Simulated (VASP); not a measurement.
Crystal: SiNi2.

```
Ni Si
1.0
     4.99000    0.00000    0.00000
     0.00000    3.72000    0.00000
     0.00000    0.00000    7.03000
Ni Si
8 4
Cartesian
  1.6218 2.7900 6.5871
  3.3683 0.9300 0.4429
  0.8732 0.9300 3.0721
  4.1167 2.7900 3.9579
  2.2854 2.7900 2.0879
  2.7046 0.9300 4.9421
  0.2096 0.9300 5.6029
  4.7804 2.7900 1.4271
  3.9221 2.7900 6.2286
  1.0679 0.9300 0.8014
  3.5629 0.9300 2.7136
  1.4271 2.7900 4.3164
```

```yaml
Program: VASP 6.6.1
Task: relaxation of cell and atoms
Functional: revPBE
Dispersion: D3(BJ)
Potentials_or_basis: VASP PAW PBE potentials, release 64 (Ni, Si)
Cutoff: 600 eV
k_mesh: 6 × 7 × 4
Occupations: fermi-dirac, width 0.05 eV
Spin: collinear spin, ferromagnetic start
Starting_moments: "[1.0, 1.0, 1.0, 1.0, 1.0, 1.0, 1.0, 1.0, 0.0, 0.0, 0.0, 0.0] μB"
```

At the start: pressure -7.9 GPa; volume 10.87 Å³/atom.

**Question.** How do energy, volume and symmetry change on relaxing?

**Answer.** Over 14 steps the energy falls by 15.7 meV/atom and the volume is 10.41 Å³/atom (-4.2 %); space group Pnma (No. 62, to 0.1 Å) before and after; moment 0.00 μB per cell.

Step by step:
| step | energy change (eV) | largest force (eV/Å) | pressure (GPa) | volume (Å³) |
| --- | --- | --- | --- | --- |
| 1 | 0.0000 | 0.3712 | -7.90 | 130.50 |
| 2 | -0.0121 | 0.2851 | 9.99 | 120.63 |
| 3 | -0.1458 | 0.2679 | 0.47 | 125.28 |
| 4 | -0.1658 | 0.1662 | 0.16 | 125.31 |
| 5 | -0.1687 | 0.2115 | 0.02 | 125.32 |
| 6 | -0.1770 | 0.1180 | -0.22 | 125.36 |
| 7 | -0.1804 | 0.0826 | -0.50 | 125.40 |
| 8 | -0.1853 | 0.0640 | 0.60 | 124.69 |
| 9 | -0.1853 | 0.0637 | 0.70 | 124.63 |
| 10 | -0.1869 | 0.0248 | -0.45 | 125.14 |
| 11 | -0.1876 | 0.0342 | -0.06 | 124.96 |
| 12 | -0.1881 | 0.0119 | 0.02 | 124.92 |
| 13 | -0.1882 | 0.0153 | 0.06 | 124.89 |
| 14 | -0.1882 | 0.0080 | -0.07 | 124.97 |

Final structure:
```yaml
crystal:
  lattice:
    - [4.85793, 0.00000, 0.00000]
    - [0.00000, 3.68956, 0.00000]
    - [0.00000, 0.00000, 6.97223]
  atoms:
    - { symbol: Ni, position: [0.32771, 0.75000, 0.93965] }
    - { symbol: Ni, position: [0.67229, 0.25000, 0.06035] }
    - { symbol: Ni, position: [0.17229, 0.25000, 0.43965] }
    - { symbol: Ni, position: [0.82771, 0.75000, 0.56035] }
    - { symbol: Ni, position: [0.45573, 0.75000, 0.29051] }
    - { symbol: Ni, position: [0.54427, 0.25000, 0.70949] }
    - { symbol: Ni, position: [0.04427, 0.25000, 0.79051] }
    - { symbol: Ni, position: [0.95573, 0.75000, 0.20949] }
    - { symbol: Si, position: [0.79530, 0.75000, 0.88733] }
    - { symbol: Si, position: [0.20470, 0.25000, 0.11267] }
    - { symbol: Si, position: [0.70470, 0.25000, 0.38733] }
    - { symbol: Si, position: [0.29530, 0.75000, 0.61267] }
```

Caveat: the dispersion term is far too large for a dense solid, which distorts pressure and volume; the moments typed at the start vanished in this run; the PAW data sets were made with another functional, which shifts forces and pressure a little.

Timing: the revPBE+D3(BJ) cell relaxation behind this (12 atoms in its input) needed 48 min on 4 MPI ranks of Intel Xeon Platinum 8559C (Emerald Rapids). The command was `mpirun -np 4 vasp_std > vasp.out`. The host was shared, so the time is rough.
